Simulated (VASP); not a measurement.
# Al4VN2: relaxation of cell and atoms with PBE

The system is Al4VN2.

```xyz
7
Lattice="2.8018 -0.0481 -0.0131 -1.4426 2.5598 -0.0013 -0.0538 -0.0373 11.8101" Properties=species:S:1:pos:R:3 pbc="T T T"
Al    1.3301    0.7941    2.4879
Al   -0.0873    1.7023    9.4038
Al   -0.0393    1.6787    4.6866
Al    1.3915    0.7419    6.9987
V     0.1144    0.0259    0.0140
N     1.2822    0.7911   10.4793
N    -0.0752    1.6889    1.3166
```

```
Program                : VASP 6.6.1
Task                   : relaxation of cell and atoms
Functional             : PBE
Potentials or basis    : VASP PAW PBE potentials, release 64 (Al, V_sv, N)
Cutoff                 : 600 eV
k mesh                 : 12 × 12 × 2
Occupations            : gaussian, width 0.2 eV
Spin                   : no spin polarisation
Dipole correction      : no
Further INCAR settings : ALGO = Normal; EDIFF = 1e-06; IBRION = 2; EDIFFG = -0.025; NSW = 80; ISIF = 3
```

| Quantity | Value |
| --- | --- |
| Relaxed volume | 12.07 Å³/atom |
| Relaxed cell | a = 2.874 Å, b = 2.873 Å, c = 11.819 Å, α = 89.48°, β = 90.17°, γ = 119.99° |
| Space group after relaxing (to 0.1 Å) | Cm (No. 8) |
| Energy gained by relaxing | 44.7 meV/atom |
| Ionic steps | 15 |
| Pressure after relaxing | 0.0 GPa |
| Largest force after relaxing | 0.017 eV/Å |
| Band gap on the k mesh | zero (an odd number of electrons rules out a gap without spin polarisation) |

Forces on the atoms (eV/Å):
```
Al   0.001  0.001  0.006
Al  -0.016 -0.005 -0.004
Al   0.008 -0.010  0.000
Al  -0.001  0.010 -0.001
V   -0.004 -0.006 -0.004
N    0.001  0.004  0.003
N    0.010  0.005  0.000
```

The path:
```tsv
step	energy change (eV)	largest force (eV/Å)	pressure (GPa)	volume (Å³)
1	0.0000	1.9587	1.73	83.88
2	-0.2647	0.5074	-1.79	85.42
3	-0.2657	0.5184	-1.94	85.53
4	-0.2956	0.2540	1.26	83.87
5	-0.2957	0.2571	1.07	83.96
6	-0.3082	0.1056	0.15	84.46
7	-0.3090	0.1444	-0.11	84.61
8	-0.3112	0.0674	-0.06	84.57
9	-0.3113	0.0936	-0.04	84.56
10	-0.3120	0.0489	0.04	84.50
11	-0.3123	0.0336	0.11	84.46
12	-0.3123	0.0359	0.13	84.44
13	-0.3126	0.0281	-0.12	84.58
14	-0.3126	0.0296	-0.12	84.59
15	-0.3127	0.0171	0.05	84.50
```

Final structure:
```yaml
crystal:
  lattice:
    - [2.87371, 0.00061, -0.00414]
    - [-1.43643, 2.48762, 0.01288]
    - [-0.01879, 0.05119, 11.81920]
  atoms:
    - { symbol: Al, position: [0.66354, 0.33043, 0.20464] }
    - { symbol: Al, position: [0.33489, 0.67692, 0.79543] }
    - { symbol: Al, position: [0.33575, 0.66276, 0.40309] }
    - { symbol: Al, position: [0.66969, 0.31564, 0.59678] }
    - { symbol: V, position: [0.99881, 0.00511, 0.00005] }
    - { symbol: N, position: [0.66678, 0.34217, 0.88630] }
    - { symbol: N, position: [0.33055, 0.66697, 0.11371] }
```

Levels at points of the mesh, in eV from the Fermi level:
| k point | band 15 | band 16 | band 17 | band 18 | band 19 | band 20 |
| --- | --- | --- | --- | --- | --- | --- |
| (0.00, 0.00, 0.00) | -2.48 | -0.57 | -0.32 | -0.17 | -0.16 | 1.91 |
| (0.50, 0.00, 0.00) | -3.00 | -2.72 | -1.71 | -0.53 | -0.18 | 1.37 |
| (0.00, 0.50, 0.00) | -2.93 | -2.78 | -1.74 | -0.56 | -0.10 | 1.38 |
| (0.50, 0.50, 0.00) | -3.03 | -2.70 | -1.71 | -0.50 | -0.21 | 1.38 |
| (0.00, 0.00, 0.50) | -2.48 | -2.02 | -0.17 | -0.16 | 0.26 | 1.91 |
| (0.50, 0.00, 0.50) | -2.79 | -2.39 | -2.12 | -0.56 | -0.24 | 1.35 |
| (0.00, 0.50, 0.50) | -2.86 | -2.33 | -2.09 | -0.60 | -0.19 | 1.33 |
| (0.50, 0.50, 0.50) | -2.76 | -2.41 | -2.13 | -0.52 | -0.27 | 1.36 |

Wall time 57 min on 1 thread of Oxide Virtual Turin-like Processor, on a shared host, peak memory 0.44 GiB.

Caveat: the run has no spin polarisation. With open d or f shells a metallic result of PBE can be an artefact of self-interaction; +U or a hybrid may open a gap.
